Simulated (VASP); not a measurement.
# Mn2As (P4/nmm) in VASP: single point with PBEsol

Aim: the single point of Mn2As with PBEsol.

All numbers are computed with VASP 6.6.1; they aren't measurements. Logs are shortened: lines on timing, memory, paths and dates and some standing lists are left out, and cuts for length are marked.

### 1 The cell of the first run

It takes space group P4/nmm (No. 129, tetragonal). The conventional cell has a = 3.544 Å, b = 3.544 Å, c = 6.239 Å, α = 90.00°, β = 90.00°, γ = 90.00°. As (site symmetry 4mm) has 9 Mn at 2.40 to 2.57 Å within 3.2 Å. Within 3.2 Å of Mn (site symmetry 4mm) lie 5 As at 2.40 to 2.57 Å and 8 Mn at 2.83 to 3.10 Å. Mn (site symmetry -4m2) has 4 As at 2.41 Å and 8 Mn at 2.51 to 2.83 Å within 3.2 Å.

### 2 Single point, PBEsol, collinear spin, ferromagnetic start

The input, INCAR:

```
SYSTEM = Mn2As
PREC = Accurate
ENCUT = 520
EDIFF = 1E-6
ISMEAR = -1
SIGMA = 0.05
LREAL = .FALSE.
LASPH = .TRUE.
NELM = 150
ALGO = Fast
ISIF = 2
LWAVE = .FALSE.
LCHARG = .TRUE.
ISPIN = 2
MAGMOM = 0 0 4 4 4 4
LORBIT = 11
LMAXMIX = 4
GGA = PS
LELF = .TRUE.
LVHAR = .TRUE.
NBANDS = 44
```

The input, KPOINTS:

```
regular mesh
0
G
  7 7 5
  0 0 0
```

The input, POSCAR:

```
Mn2As
1.0
    3.5435452461      0.0000000000      0.0000000000
    0.0000000000      3.5435452461      0.0000000000
    0.0000000000      0.0000000000      6.2389261915
As Mn
2 4
Direct
    0.0000000000      0.5000000000      0.7372515861
    0.5000000000      0.0000000000      0.2627484139
    0.0000000000      0.5000000000      0.3530823925
    0.5000000000      0.0000000000      0.6469176075
    0.5000000000      0.5000000000      0.0000000000
    0.0000000000      0.0000000000      0.0000000000
```

Potentials or basis: VASP PAW PBE potentials, release 64 (As, Mn_pv).

The run is started by

```bash
$ cat potpaw_PBE.64/As/POTCAR potpaw_PBE.64/Mn_pv/POTCAR > POTCAR
$ mpirun -np 1 vasp_std > vasp.out
```

OUTCAR:

```text
SYSTEM = Mn2As
   PREC = Accurate
   ENCUT = 520
   EDIFF = 1E-6
   ISMEAR = -1
   LREAL = .FALSE.
   LASPH = .TRUE.
   NELM = 150
   ISIF = 2
   ISPIN = 2
   LORBIT = 11
   GGA = PS

 ion  position               nearest neighbor table
   1  0.000  0.500  0.737-   3 2.40   5 2.41   6 2.41   6 2.41   5 2.41   4 2.57   4 2.57   4 2.57
                             4 2.57
   2  0.500  0.000  0.263-   4 2.40   5 2.41   6 2.41   5 2.41   6 2.41   3 2.57   3 2.57   3 2.57
                             3 2.57
   3  0.000  0.500  0.353-   1 2.40   2 2.57   2 2.57   2 2.57   2 2.57   6 2.83   6 2.83   5 2.83
                             5 2.83   4 3.10   4 3.10   4 3.10   4 3.10
   4  0.500  0.000  0.647-   2 2.40   1 2.57   1 2.57   1 2.57   1 2.57   5 2.83   6 2.83   6 2.83
                             5 2.83   3 3.10   3 3.10   3 3.10   3 3.10
   5  0.500  0.500  0.000-   1 2.41   2 2.41   2 2.41   1 2.41   6 2.51   6 2.51   6 2.51   6 2.51
                             4 2.83   3 2.83   4 2.83   3 2.83
   6  0.000  0.000  0.000-   1 2.41   2 2.41   1 2.41   2 2.41   5 2.51   5 2.51   5 2.51   5 2.51
                             4 2.83   4 2.83   3 2.83   3 2.83

  LATTYP: Found a simple tetragonal cell.
 ALAT       =     3.5435452461
 C/A-ratio  =     1.7606452742

  Lattice vectors:

 A1 = (   3.5435452461,   0.0000000000,   0.0000000000)
 A2 = (   0.0000000000,   3.5435452461,   0.0000000000)
 A3 = (   0.0000000000,   0.0000000000,   6.2389261915)

Analysis of symmetry for initial positions (statically):
=====================================================================
 Subroutine PRICEL returns:
 Original cell was already a primitive cell.

 Routine SETGRP: Setting up the symmetry group for a
 simple tetragonal supercell.

 Subroutine GETGRP returns: Found 16 space group operations
 (whereof  8 operations were pure point group operations)
 out of a pool of 16 trial point group operations.

The static configuration has the point symmetry D_2d.
 The point group associated with its full space group is D_4h.

Analysis of symmetry for dynamics (positions and initial velocities):
=====================================================================
 Subroutine PRICEL returns:
 Original cell was already a primitive cell.

 Routine SETGRP: Setting up the symmetry group for a
 simple tetragonal supercell.

 Subroutine GETGRP returns: Found 16 space group operations
 (whereof  8 operations were pure point group operations)
 out of a pool of 16 trial point group operations.

The dynamic configuration has the point symmetry D_2d.
 The point group associated with its full space group is D_4h.

Analysis of structural, dynamic, and magnetic symmetry:
=====================================================================
 Subroutine PRICEL returns:
 Original cell was already a primitive cell.

 Routine SETGRP: Setting up the symmetry group for a
 simple tetragonal supercell.

 Subroutine GETGRP returns: Found 16 space group operations
 (whereof  8 operations were pure point group operations)
 out of a pool of 16 trial point group operations.

The overall configuration has the point symmetry D_2d.
 The point group associated with its full space group is D_4h.

 Subroutine INISYM returns: Found 16 space group operations
 (whereof  8 operations are pure point group operations),
 and found     1 'primitive' translations

----------------------------------------------------------------------------------------

                                     Primitive cell

  volume of cell :      78.3404

  direct lattice vectors                    reciprocal lattice vectors
     3.543545246  0.000000000  0.000000000     0.282203254  0.000000000  0.000000000
     0.000000000  3.543545246  0.000000000     0.000000000  0.282203254  0.000000000
     0.000000000  0.000000000  6.238926192     0.000000000  0.000000000  0.160283993

  length of vectors
     3.543545246  3.543545246  6.238926192     0.282203254  0.282203254  0.160283993

  position of ions in fractional coordinates (direct lattice)
     0.000000000  0.500000000  0.737251586
     0.500000000  0.000000000  0.262748414
     0.000000000  0.500000000  0.353082392
     0.500000000  0.000000000  0.646917608
     0.500000000  0.500000000  0.000000000
     0.000000000  0.000000000  0.000000000

  ion indices of the primitive-cell ions
   primitive index   ion index
                 1           1
                 2           2
                 3           3
                 4           4
                 5           5
                 6           6

----------------------------------------------------------------------------------------

 KPOINTS: regular mesh

Automatic generation of k-mesh.
 Grid dimensions read from file:
 generate k-points for:    7    7    5

 Generating k-lattice:

  Cartesian coordinates                     Fractional coordinates (reciprocal lattice)
     0.040314751  0.000000000  0.000000000     0.142857143  0.000000000  0.000000000
     0.000000000  0.040314751  0.000000000     0.000000000  0.142857143  0.000000000
     0.000000000  0.000000000  0.032056799     0.000000000  0.000000000  0.200000000

  Length of vectors
     0.040314751  0.040314751  0.032056799

  Shift w.r.t. Gamma in fractional coordinates (k-lattice)
     0.000000000  0.000000000  0.000000000

 Subroutine IBZKPT returns following result:
 ===========================================

 Found     30 irreducible k-points:

 Following reciprocal coordinates:
            Coordinates               Weight
  0.000000  0.000000  0.000000      1.000000
  0.142857  0.000000  0.000000      4.000000
  0.285714  0.000000  0.000000      4.000000
  0.428571  0.000000  0.000000      4.000000
  0.142857  0.142857  0.000000      4.000000
  0.285714  0.142857  0.000000      8.000000
[... 16 lines left out ...]
  0.285714  0.000000  0.400000      8.000000
  0.428571  0.000000  0.400000      8.000000
 [... further k-points ...]
   k-points           NKPTS =     30   k-points in BZ     NKDIM =     30   number of bands    NBANDS=     44
   number of dos      NEDOS =    301   number of ions     NIONS =      6
   total plane-waves  NPLWV =  37632
   dimension x,y,z NGX =    28 NGY =   28 NGZ =   48
   dimension x,y,z NGXF=    56 NGYF=   56 NGZF=   96
   ions per type =               2   4
   NGX,Y,Z   is equivalent  to a cutoff of  13.14, 13.14, 12.79 a.u.
   NGXF,Y,Z  is equivalent  to a cutoff of  26.27, 26.27, 25.58 a.u.
 SYSTEM =  Mn2As
   PREC   = accura    normal or accurate (medium, high low for compatibility)
   ISTART =      0    job   : 0-new  1-cont  2-samecut
   ICHARG =      2    charge: 1-file 2-atom 10-const
   ISPIN  =      2    spin polarized calculation?
   LNONCOLLINEAR =      F non collinear calculations
   LSORBIT =      F    spin-orbit coupling
   LASPH  =      T    aspherical Exc in radial PAW
   ENCUT  =  520.0 eV  38.22 Ry    6.18 a.u.   6.59  6.59 11.60*2*pi/ulx,y,z
   NELM   =    150;   NELMIN=  2; NELMDL= -5     # of ELM steps
   EDIFF  = 0.1E-05   stopping-criterion for ELM
   LREAL  =      F    real-space projection
   EDIFFG = 0.1E-04   stopping-criterion for IOM
   NSW    =      0    number of steps for IOM
   IBRION =     -1    ionic relax: 0-MD 1-quasi-New 2-CG
   NFREE  =      0    steps in history (QN), initial steepest desc. (CG)
   ISIF   =      2    stress and relaxation
   ISYM   =      2    0-nonsym 1-usesym 2-fastsym
   POTIM  = 0.5000    time-step for ionic-motion
   TEBEG  =    0.0;   TEEND  =   0.0 temperature during run
   PSTRESS=    0.0 pullay stress
   NELECT =      62.0000    total number of electrons
   NUPDOWN=      -1.0000    fix difference up-down
   EMIN   =  10.00;   EMAX   =-10.00  energy-range for DOS
   EFERMI =   0.00;   METHOD = LEGACY
   ISMEAR =    -1;   SIGMA  =   0.05  broadening in eV -4-tet -1-fermi 0-gaus
   EFERMI_NEDOS =   21; number of points for ismear=-14 and -15
   IALGO  =     68    algorithm
   IMIX   =      4    mixing-type and parameters
     AMIX     =   0.40;   BMIX     =  1.00
     AMIX_MAG =   1.60;   BMIX_MAG =  1.00
  volume/ion in A,a.u.               =      13.06        88.11
  Fermi-wavevector in a.u.,A,eV,Ry     =   1.514294  2.861600 31.199322  2.293085
  Thomas-Fermi vector in A             =   2.623971
   LORBIT       =     11    0 simple, 1 ext, 2 COOP (PROOUT), +10 PAW based schemes
   GGA     = PS    functional components
   LHFCALC =     F    Hartree Fock is set to
   AEXX    =    0.0000 exact exchange contribution
   IVDW    =     0    specifies the selected vdW correction
   LEPSILON=     F    determine dielectric tensor
   LRPA    =     F    only Hartree local field effects (RPA)
 spin polarized calculation
 RMM-DIIS sequential band-by-band and
  energy-cutoff  :      520.00
  volume of cell :       78.34
 maximum number of plane-waves:      2127
 NGX is ok and might be reduce to    28

 number of electron      62.0000037 magnetization      10.2006460

 number of electron      62.0000034 magnetization       9.7317932

 Free energy of the ion-electron system (eV)
  ---------------------------------------------------
  ext. energy  EPLUGINS =         0.00000000
  ---------------------------------------------------
  free energy    TOTEN  =       -49.95246511 eV

  energy without entropy =      -49.92385249  energy(sigma->0) =      -49.93815880

 E-fermi :   9.2843     XC(G=0): -12.7490

 val. band max:        9.2552128942   @ k =   0.2857   0.1429   0.4000
 cond. band min:       9.3003005701   @ k =   0.0000   0.0000   0.2000
 fundamental gap:      0.0450876759
 Fermi energy:         9.2842649168

 spin component 1

 k-point     1 :       0.0000    0.0000    0.0000
  band No.  band energies     occupation
      1     -40.0102      1.00000
      2     -40.0102      1.00000
      3     -39.9889      1.00000
      4     -39.9889      1.00000
      5     -39.7846      1.00000
      6     -39.7731      1.00000
[... 35 lines left out ...]
     42      13.8450      0.00000
     43      16.1171      0.00000
[... 1017 lines left out ...]
      3     -40.0005      1.00000
      4     -39.9960      1.00000
      5     -39.7796      1.00000
      6     -39.7730      1.00000
[... 35 lines left out ...]
     42      13.2499      0.00000
     43      15.2122      0.00000

 [... further k-points ...]

 spin component 2

 k-point     1 :       0.0000    0.0000    0.0000
  band No.  band energies     occupation
      1     -37.3346      1.00000
      2     -37.3346      1.00000
      3     -37.2495      1.00000
      4     -37.1402      1.00000
      5     -36.9832      1.00000
      6     -36.9832      1.00000
[... 35 lines left out ...]
     42      15.1479      0.00000
     43      16.8565      0.00000
[... 1017 lines left out ...]
      3     -37.1988      1.00000
      4     -37.1821      1.00000
      5     -37.1345      1.00000
      6     -37.1207      1.00000
[... 35 lines left out ...]
     42      14.1285      0.00000
     43      16.0111      0.00000

 [... further k-points ...]

 [bands above 43 left out]

------------------------ aborting loop because EDIFF is reached ----------------------------------------

  FORCE on cell =-STRESS in cart. coord.  units (eV):
  Direction    XX          YY          ZZ          XY          YZ          ZX
  --------------------------------------------------------------------------------------
  -------------------------------------------------------------------------------------
  Total        0.2473713      0.2473713      0.3374186      0.0000000      0.0000000      0.0000000
  in kB        5.0591104      5.0591104      6.9007098      0.0000000      0.0000000      0.0000000
  external PRESSURE =       5.6729769 kB  Pullay stress =       0.0000000 kB

 VOLUME and BASIS-vectors are now :
 -----------------------------------------------------------------------------
  energy-cutoff  :      520.00
  volume of cell :       78.34
      direct lattice vectors                 reciprocal lattice vectors
     3.543545246  0.000000000  0.000000000     0.282203254  0.000000000  0.000000000
     0.000000000  3.543545246  0.000000000     0.000000000  0.282203254  0.000000000
     0.000000000  0.000000000  6.238926192     0.000000000  0.000000000  0.160283993

 POSITION                                       TOTAL-FORCE (eV/Angst)
 -----------------------------------------------------------------------------------
      0.00000      1.77177      4.59966        -0.000000      0.000000     -0.013517
      1.77177      0.00000      1.63927        -0.000000      0.000000      0.013517
      0.00000      1.77177      2.20285        -0.000000     -0.000000     -0.002007
      1.77177      0.00000      4.03607        -0.000000      0.000000      0.002007
      1.77177      1.77177      0.00000         0.000000     -0.000000      0.000000
      0.00000      0.00000      0.00000        -0.000000      0.000000      0.000000
 -----------------------------------------------------------------------------------
    total drift:                                0.000000      0.000000      0.000000

  FREE ENERGIE OF THE ION-ELECTRON SYSTEM (eV)
  ---------------------------------------------------
  free  energy   TOTEN  =       -49.9524651129 eV

  energy  without entropy=      -49.9238524869  energy(sigma->0) =      -49.93815880

 total charge

# of ion       s       p       d       tot
------------------------------------------
    1        1.181   1.624   0.123   2.927
    2        1.181   1.624   0.123   2.927
    3        0.266   6.247   5.157  11.670
    4        0.266   6.247   5.157  11.670
    5        0.332   6.357   5.275  11.965
    6        0.332   6.357   5.275  11.965
--------------------------------------------------
tot          3.557  28.456  21.110  53.123

 magnetization (x)

# of ion       s       p       d       tot
------------------------------------------
    1       -0.003  -0.107   0.010  -0.100
    2       -0.003  -0.107   0.010  -0.100
    3        0.013   0.007   2.870   2.890
    4        0.013   0.007   2.870   2.890
    5        0.003   0.009   2.005   2.017
    6        0.003   0.009   2.005   2.017
--------------------------------------------------
tot          0.027  -0.182   9.770   9.614
```

Run time: 5 min. Hardware: 1 thread of Intel Xeon Platinum 8259CL at 2.50GHz (Skylake/Cascade Lake), shared host; peak memory 0.3 GiB.

What came out:

| Property | Result |
| --- | --- |
| Free energy | -49.9525 eV |
| Pressure | 0.6 GPa |
| Largest force | 0.014 eV/Å |
| Net moment | 9.73 μB per cell |
| Site moments | As -0.10; Mn +2.89, +2.02 (each value once) μB |
| Valence electrons inside the program's atomic spheres | As 2.93; Mn 11.67, 11.96 (each value once) |

Forces on the atoms (eV/Å):
```
As   0.000  0.000 -0.014
As   0.000  0.000  0.014
Mn   0.000  0.000 -0.002
Mn   0.000  0.000  0.002
Mn   0.000  0.000  0.000
Mn   0.000  0.000  0.000
```

Caveat: the PAW data sets were made with another functional, which shifts forces and pressure a little; the run started ferromagnetic, and an antiferromagnetic order may lie lower in energy.
